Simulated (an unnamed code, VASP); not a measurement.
# GaN: VASP beside the unnamed code

```xyz
2
Lattice="0.0427 2.2535 2.2535 2.2535 0.0427 2.2535 2.2535 2.2535 0.0427" Properties=species:S:1:pos:R:3 pbc="T T T"
Ga   -0.1538   -0.1538   -0.1538
N     2.4286    2.4286    2.4286
```

Alike in both runs: task single point; functional r2SCAN; k mesh 12 × 12 × 12; occupations gaussian, width 0.02 eV; no spin polarisation.

|  | VASP | unnamed code |
| --- | --- | --- |
| version | VASP 6.6.1 | unnamed code |
| potentials or method | VASP PAW PBE potentials, release 64 (Ga_d, N_h), cutoff 910 eV | scalar-relativistic, plane waves, PAW |
| valence electrons in the cell | 18 | 18 |

|  | VASP | unnamed code | unnamed code less VASP |
| --- | --- | --- | --- |
| gap on the k mesh at the Fermi level (eV) | 0.65 | 0.68 | +0.031 |
| least direct gap on the mesh (eV) | 0.98 | 0.99 | +0.008 |
| rms of the force components (eV/Å) | 0.152 | 0.191 | +0.0385 |

VASP's potentials were made for PBE, not for r2SCAN. Atom by atom the forces differ by 0.039 eV/Å (rms over components).

Noted on VASP's run: the cutoff is short for stress, so the pressure is rough.

Cost of the runs:

- unnamed code: 29 s of wall time on 1 thread (processor not recorded), started by `dft run input.yaml --threads 1 --pin off --max-ram 2560MiB --backend cpu --events-out ev --progress --plain --runs-dir out`.

Each run was timed once on a shared host, so it is rough. A run may also have computed things that aren't shown. The unnamed code was a development build.
